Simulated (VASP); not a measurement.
Runs of VASP 6.6.1 on ZrC. The structure is that of space group Fm-3m (No. 225), or close to it. The cells are those of the table. 

| level | spin | cell | k mesh | cutoff (eV) | gap on the mesh (eV) | pressure (GPa) |
| --- | --- | --- | --- | --- | --- | --- |
| PBEsol | off | a = 3.345 Å, angles 60.0°, 2 atoms | 6 × 6 × 6 | 600 | none | (a) |
| PBEsol | non-collinear, zero start, SOC | a = 3.302 Å, angles 60.0°, 2 atoms | 16 × 16 × 16 | 600 | - | 0.2 |
| PBEsol | off | a = 3.302 Å, angles 60.0°, 2 atoms | 16 × 16 × 16 | 600 | none | 0.3 |
| r2SCAN | off | a = 3.302 Å, angles 60.0°, 2 atoms | 16 × 16 × 16 | 660 | none | 6.7 |

Alike in all rows: task single point; potentials or basis VASP PAW PBE potentials, release 64 (Zr_sv, C); smearing gaussian 0.1 eV.

Q: Fill in the values left out.

A: (a) -8.1.

Caveats: some runs use coarse meshes; the PAW data sets were made with another functional, which shifts forces and pressure a little; the cell stands under pressure (at least some runs).

A k mesh can miss the band edges, and rows without SOC leave out spin-orbit coupling on Zr.

A gap of «none» marks levels without a gap at the run's occupations.

Wall times with 2 atoms in the input: PBEsol single point (2 runs), 9.7 to 59 s each; r2SCAN single point, 4.8 min; PBEsol single point with spin-orbit coupling, 5.4 min. They ran on one MPI rank of Intel Xeon 8259CL. The times give a sense of scale, and aren't a controlled comparison. The hosts were shared with other jobs, which can slow a run.
